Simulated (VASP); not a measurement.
# Te2Mo (P6_3/mmc) in VASP: single point with HSE06

Aim: the single point of Te2Mo with HSE06.

Everything below comes from runs of VASP 6.6.1. Logs are shortened: lines on timing, memory, paths and dates and some standing lists are left out, and cuts for length are marked.

### Step 1. The cell of the first run

Symmetry: P6_3/mmc, No. 194, hexagonal system. Conventional cell: a = 3.542 Å, b = 3.542 Å, c = 14.744 Å, α = 90.00°, β = 90.00°, γ = 120.00°. Mo (site symmetry -6m2) has 6 Te at 2.72 Å and 6 Mo at 3.54 Å within 3.6 Å. Te (site symmetry 3m) has 3 Mo at 2.72 Å and 7 Te at 3.54 to 3.60 Å within 3.6 Å.

### Step 2. Single point, HSE06 (uniaxial z strain +4.0%)

The input, POSCAR:

```
Te2Mo
1.0
    3.5421311455      0.0000000000      0.0000000000
   -1.7710655727      3.0675755555      0.0000000000
    0.0000000000      0.0000000000     14.7437388449
Mo Te
2 4
Direct
    0.3333333333      0.6666666667      0.2500000000
    0.6666666667      0.3333333333      0.7500000000
    0.6666666667      0.3333333333      0.3720229098
    0.6666666667      0.3333333333      0.1279770902
    0.3333333333      0.6666666667      0.8720229098
    0.3333333333      0.6666666667      0.6279770902
```

The input, INCAR.step1:

```
PREC = Accurate
ENCUT = 520
EDIFF = 1E-5
ISMEAR = 0
SIGMA = 0.01
LREAL = False
LASPH = True
NELM = 60
ALGO = Normal
ISIF = 2
LWAVE = True
LCHARG = False
NBANDS = 35
GGA = PE
KPAR = 4
```

The input, INCAR.step2:

```
PREC = Accurate
ENCUT = 520
EDIFF = 1E-7
ISMEAR = 0
SIGMA = 0.01
LREAL = False
LASPH = True
NELM = 60
ALGO = Normal
ISIF = 2
LWAVE = False
LCHARG = False
GGA = PE
LHFCALC = True
HFSCREEN = 0.2079
PRECFOCK = Fast
NBANDS = 35
ISTART = 1
KPAR = 4
```

The input, KPOINTS:

```
regular mesh
0
Gamma
  6 6 2
```

Potentials or basis: VASP PAW PBE potentials, release 64 (Mo_sv, Te).

Launch:

```bash
> cat potpaw_PBE.64/Mo_sv/POTCAR potpaw_PBE.64/Te/POTCAR > POTCAR
> cp INCAR.step1 INCAR
> mpirun -np 4 vasp_std > vasp.out
> cp INCAR.step2 INCAR
> mpirun -np 4 vasp_std > vasp.out
```

OUTCAR:

```text
PREC = Accurate
   ENCUT = 520
   EDIFF = 1E-7
   ISMEAR = 0
   LREAL = False
   LASPH = True
   NELM = 60
   ISIF = 2
   GGA = PE
   LHFCALC = True
   HFSCREEN = 0.2079
   PRECFOCK = Fast
   ISTART = 1

 ion  position               nearest neighbor table
   1  0.333  0.667  0.250-   3 2.72   4 2.72   3 2.72   4 2.72   3 2.72   4 2.72
   2  0.667  0.333  0.750-   5 2.72   6 2.72   5 2.72   6 2.72   5 2.72   6 2.72
   3  0.667  0.333  0.372-   1 2.72   1 2.72   1 2.72   4 3.60
   4  0.667  0.333  0.128-   1 2.72   1 2.72   1 2.72   3 3.60
   5  0.333  0.667  0.872-   2 2.72   2 2.72   2 2.72   6 3.60
   6  0.333  0.667  0.628-   2 2.72   2 2.72   2 2.72   5 3.60

  LATTYP: Found a hexagonal cell.
 ALAT       =     3.5421311455
 C/A-ratio  =     4.1623921417

  Lattice vectors:

 A1 = (   3.5421311455,   0.0000000000,   0.0000000000)
 A2 = (  -1.7710655727,   3.0675755555,   0.0000000000)
 A3 = (   0.0000000000,   0.0000000000,  14.7437388449)

Analysis of symmetry for initial positions (statically):
=====================================================================
 Subroutine PRICEL returns:
 Original cell was already a primitive cell.

 Routine SETGRP: Setting up the symmetry group for a
 hexagonal supercell.

 Subroutine GETGRP returns: Found 24 space group operations
 (whereof 12 operations were pure point group operations)
 out of a pool of 24 trial point group operations.

The static configuration has the point symmetry D_3d.
 The point group associated with its full space group is D_6h.

Analysis of symmetry for dynamics (positions and initial velocities):
=====================================================================
 Subroutine PRICEL returns:
 Original cell was already a primitive cell.

 Routine SETGRP: Setting up the symmetry group for a
 hexagonal supercell.

 Subroutine GETGRP returns: Found 24 space group operations
 (whereof 12 operations were pure point group operations)
 out of a pool of 24 trial point group operations.

The dynamic configuration has the point symmetry D_3d.
 The point group associated with its full space group is D_6h.

 Subroutine INISYM returns: Found 24 space group operations
 (whereof 12 operations are pure point group operations),
 and found     1 'primitive' translations

----------------------------------------------------------------------------------------

                                     Primitive cell

  volume of cell :     160.2019

  direct lattice vectors                    reciprocal lattice vectors
     3.542131145  0.000000000  0.000000000     0.282315916  0.162995170  0.000000000
    -1.771065573  3.067575555  0.000000000     0.000000000  0.325990341  0.000000000
     0.000000000  0.000000000 14.743738845     0.000000000  0.000000000  0.067825401

  length of vectors
     3.542131145  3.542131145 14.743738845     0.325990341  0.325990341  0.067825401

  position of ions in fractional coordinates (direct lattice)
     0.333333333  0.666666667  0.250000000
     0.666666667  0.333333333  0.750000000
     0.666666667  0.333333333  0.372022910
     0.666666667  0.333333333  0.127977090
     0.333333333  0.666666667  0.872022910
     0.333333333  0.666666667  0.627977090

  ion indices of the primitive-cell ions
   primitive index   ion index
                 1           1
                 2           2
                 3           3
                 4           4
                 5           5
                 6           6

----------------------------------------------------------------------------------------

 KPOINTS: regular mesh

Automatic generation of k-mesh.
 Grid dimensions read from file:
 generate k-points for:    6    6    2

 Generating k-lattice:

  Cartesian coordinates                     Fractional coordinates (reciprocal lattice)
     0.047052653  0.027165862  0.000000000     0.166666667  0.000000000  0.000000000
     0.000000000  0.054331723  0.000000000     0.000000000  0.166666667  0.000000000
     0.000000000  0.000000000  0.033912701     0.000000000  0.000000000  0.500000000

  Length of vectors
     0.054331723  0.054331723  0.033912701

  Shift w.r.t. Gamma in fractional coordinates (k-lattice)
     0.000000000  0.000000000  0.000000000

 Subroutine IBZKPT returns following result:
 ===========================================

 Found     14 irreducible k-points:

 Following reciprocal coordinates:
            Coordinates               Weight
  0.000000  0.000000  0.000000      1.000000
  0.166667  0.000000  0.000000      6.000000
  0.333333  0.000000  0.000000      6.000000
  0.500000  0.000000  0.000000      3.000000
  0.166667  0.166667  0.000000      6.000000
  0.333333  0.166667  0.000000     12.000000
  0.333333  0.333333  0.000000      2.000000
  0.000000  0.000000  0.500000      1.000000
  0.166667  0.000000  0.500000      6.000000
  0.333333  0.000000  0.500000      6.000000
  0.500000  0.000000  0.500000      3.000000
  0.166667  0.166667  0.500000      6.000000
  0.333333  0.166667  0.500000     12.000000
  0.333333  0.333333  0.500000      2.000000
   k-points           NKPTS =     14   k-points in BZ     NKDIM =     72   number of bands    NBANDS=     35
   number of dos      NEDOS =    301   number of ions     NIONS =      6
   total plane-waves  NPLWV =  87808
   dimension x,y,z NGX =    28 NGY =   28 NGZ =  112
   dimension x,y,z NGXF=    56 NGYF=   56 NGZF=  224
   ions per type =               2   4
   NGX,Y,Z   is equivalent  to a cutoff of  13.14, 13.14, 12.63 a.u.
   NGXF,Y,Z  is equivalent  to a cutoff of  26.28, 26.28, 25.26 a.u.
 SYSTEM =  unknown system
   PREC   = accura    normal or accurate (medium, high low for compatibility)
   ISTART =      1    job   : 0-new  1-cont  2-samecut
   ICHARG =      0    charge: 1-file 2-atom 10-const
   ISPIN  =      1    spin polarized calculation?
   LNONCOLLINEAR =      F non collinear calculations
   LSORBIT =      F    spin-orbit coupling
   LASPH  =      T    aspherical Exc in radial PAW
   ENCUT  =  520.0 eV  38.22 Ry    6.18 a.u.   6.59  6.59 27.41*2*pi/ulx,y,z
   NELM   =     60;   NELMIN=  2; NELMDL=  0     # of ELM steps
   EDIFF  = 0.1E-06   stopping-criterion for ELM
   LREAL  =      F    real-space projection
   EDIFFG = 0.1E-05   stopping-criterion for IOM
   NSW    =      0    number of steps for IOM
   IBRION =     -1    ionic relax: 0-MD 1-quasi-New 2-CG
   NFREE  =      0    steps in history (QN), initial steepest desc. (CG)
   ISIF   =      2    stress and relaxation
   ISYM   =      3    0-nonsym 1-usesym 2-fastsym
   POTIM  = 0.5000    time-step for ionic-motion
   TEBEG  =    0.0;   TEEND  =   0.0 temperature during run
   PSTRESS=    0.0 pullay stress
   NELECT =      52.0000    total number of electrons
   NUPDOWN=      -1.0000    fix difference up-down
   EMIN   =  10.00;   EMAX   =-10.00  energy-range for DOS
   EFERMI =   0.00;   METHOD = LEGACY
   ISMEAR =     0;   SIGMA  =   0.01  broadening in eV -4-tet -1-fermi 0-gaus
   EFERMI_NEDOS =   21; number of points for ismear=-14 and -15
   IALGO  =     38    algorithm
   IMIX   =      1    mixing-type and parameters
     AMIX     =   0.40;   BMIX     =  1.00
     AMIX_MAG =   1.60;   BMIX_MAG =  1.00
  volume/ion in A,a.u.               =      26.70       180.18
  Fermi-wavevector in a.u.,A,eV,Ry     =   1.125089  2.126109 17.222589  1.265825
  Thomas-Fermi vector in A             =   2.261764
   LORBIT       =      0    0 simple, 1 ext, 2 COOP (PROOUT), +10 PAW based schemes
   GGA     = PE    functional components
   LHFCALC =     T    Hartree Fock is set to
   PRECFOCK=fast      Normal, Fast or Accurate (Low or Medium for compatibility)
   ENCUT4O =  -1.0   cutoff for four orbital integrals eV
   NKREDX  =     1    reduce k-point grid by
   NKREDY  =     1    reduce k-point grid by
   NKREDZ  =     1    reduce k-point grid by
   AEXX    =    0.2500 exact exchange contribution
   HFSCREEN=    0.2079 screening length (either q_TF or 0.3 A-1)
   HFSCREENC=   0.2079 screening length for correlation (either q_TF or 0.3 A-1)
   ENCUTFOCK=  -1.0 apply spherical cutoff to Coloumb kernel
   IVDW    =     0    specifies the selected vdW correction
   LEPSILON=     F    determine dielectric tensor
   LRPA    =     F    only Hartree local field effects (RPA)
 non-spin polarized calculation
 Gauss-broadening in eV      SIGMA  =   0.01
  energy-cutoff  :      520.00
  volume of cell :      160.20
 maximum number of plane-waves:      4375
 NGX is ok and might be reduce to    28

 number of electron      52.0000003 magnetization

 Free energy of the ion-electron system (eV)
  ---------------------------------------------------
  ext. energy  EPLUGINS =         0.00000000
  ---------------------------------------------------
  free energy    TOTEN  =       -43.63528349 eV

  energy without entropy =      -43.63528349  energy(sigma->0) =      -43.63528349

 E-fermi :   7.0152     XC(G=0):  -8.3083

 val. band max:        6.8859956717   @ k =   0.3333   0.3333   0.0000
 cond. band min:       8.3017513698   @ k =   0.1667   0.1667   0.0000
 fundamental gap:      1.4157556981
 Fermi energy:         7.0152300956

 k-point     1 :       0.0000    0.0000    0.0000
  band No.  band energies     occupation
      1     -57.9178      2.00000
      2     -57.9177      2.00000
      3     -30.6571      2.00000
      4     -30.6571      2.00000
      5     -30.5209      2.00000
      6     -30.5209      2.00000
[... 27 lines left out ...]
     34      10.9013      0.00000
     35      12.9105      0.00000

 k-point     2 :       0.1667    0.0000    0.0000
  band No.  band energies     occupation
      1     -57.9147      2.00000
      2     -57.9147      2.00000
      3     -30.6491      2.00000
      4     -30.6491      2.00000
      5     -30.5628      2.00000
      6     -30.5628      2.00000
[... 27 lines left out ...]
     34      10.9056      0.00000
     35      13.6442      0.00000
[... 416 lines left out ...]
     34      11.0934      0.00000
     35      12.5449      0.00000

 k-point    14 :       0.3333    0.3333    0.5000
  band No.  band energies     occupation
      1     -57.9039      2.00000
      2     -57.9039      2.00000
      3     -30.6402      2.00000
      4     -30.6402      2.00000
      5     -30.6336      2.00000
      6     -30.6336      2.00000
[... 27 lines left out ...]
     34      11.3676      0.00000
     35      12.5204      0.00000

------------------------ aborting loop because EDIFF is reached ----------------------------------------

  FORCE on cell =-STRESS in cart. coord.  units (eV):
  Direction    XX          YY          ZZ          XY          YZ          ZX
  --------------------------------------------------------------------------------------
  -------------------------------------------------------------------------------------
  Total       -2.2852295     -2.2852295     -2.3268722     -0.0000000      0.0000000     -0.0000000
  in kB      -22.8545599    -22.8545599    -23.2710286     -0.0000000      0.0000000     -0.0000000
  external PRESSURE =     -22.9933828 kB  Pullay stress =       0.0000000 kB

 VOLUME and BASIS-vectors are now :
 -----------------------------------------------------------------------------
  energy-cutoff  :      520.00
  volume of cell :      160.20
      direct lattice vectors                 reciprocal lattice vectors
     3.542131145  0.000000000  0.000000000     0.282315916  0.162995170  0.000000000
    -1.771065573  3.067575555  0.000000000     0.000000000  0.325990341  0.000000000
     0.000000000  0.000000000 14.743738845     0.000000000  0.000000000  0.067825401

 POSITION                                       TOTAL-FORCE (eV/Angst)
 -----------------------------------------------------------------------------------
     -0.00000      2.04505      3.68593         0.000000      0.000000      0.000000
      1.77107      1.02253     11.05780        -0.000000      0.000000      0.000000
      1.77107      1.02253      5.48501        -0.000000      0.000000     -0.350238
      1.77107      1.02253      1.88686         0.000000      0.000000      0.350238
     -0.00000      2.04505     12.85688        -0.000000      0.000000     -0.350238
     -0.00000      2.04505      9.25873        -0.000000     -0.000000      0.350238
 -----------------------------------------------------------------------------------
    total drift:                               -0.000000      0.000000     -0.000000

  FREE ENERGIE OF THE ION-ELECTRON SYSTEM (eV)
  ---------------------------------------------------
  free  energy   TOTEN  =       -43.6352834884 eV

  energy  without entropy=      -43.6352834884  energy(sigma->0) =      -43.63528349
```

It took 59 min on 4 MPI ranks of Intel Xeon Platinum 8559C (Emerald Rapids), shared host; peak memory 0.45 GiB.

What came out:

| Item | Value |
| --- | --- |
| Free energy | -43.6353 eV |
| Pressure | -2.3 GPa |
| Largest force | 0.350 eV/Å |
| Band gap on the k mesh | 1.42 eV (least direct gap 1.44 eV) |

Forces on the atoms (eV/Å):
```
Mo   0.000  0.000  0.000
Mo   0.000  0.000  0.000
Te   0.000  0.000 -0.350
Te   0.000  0.000  0.350
Te   0.000  0.000 -0.350
Te   0.000  0.000  0.350
```

Levels at points of the mesh, in eV from the valence-band top:
| k point | band 22 | band 23 | band 24 | band 25 | band 26 | band 27 | band 28 | band 29 | band 30 | band 31 |
| --- | --- | --- | --- | --- | --- | --- | --- | --- | --- | --- |
| (0.00, 0.00, 0.00) | -1.09 | -1.09 | -0.95 | -0.88 | -0.09 | 3.58 | 3.58 | 3.65 | 3.65 | 3.87 |
| (0.50, 0.00, 0.00) | -1.98 | -0.99 | -0.96 | -0.58 | -0.44 | 1.80 | 1.84 | 2.10 | 2.36 | 3.38 |
| (0.00, 0.00, 0.50) | -1.10 | -1.10 | -1.10 | -0.25 | -0.25 | 3.60 | 3.60 | 3.60 | 3.60 | 3.95 |
| (0.50, 0.00, 0.50) | -2.02 | -0.97 | -0.97 | -0.51 | -0.51 | 1.82 | 1.82 | 2.24 | 2.24 | 3.75 |

Caveat: the cell differs from its parent crystal (uniaxial z strain +4.0%); the PAW data sets were made with another functional, which shifts forces and pressure a little; spin-orbit coupling is left out, which moves the levels of the heavy elements; this functional lacks dispersion, which binds layers or chains, so the pressure and a relaxed spacing across them are unreliable. A k mesh can miss the band edges.
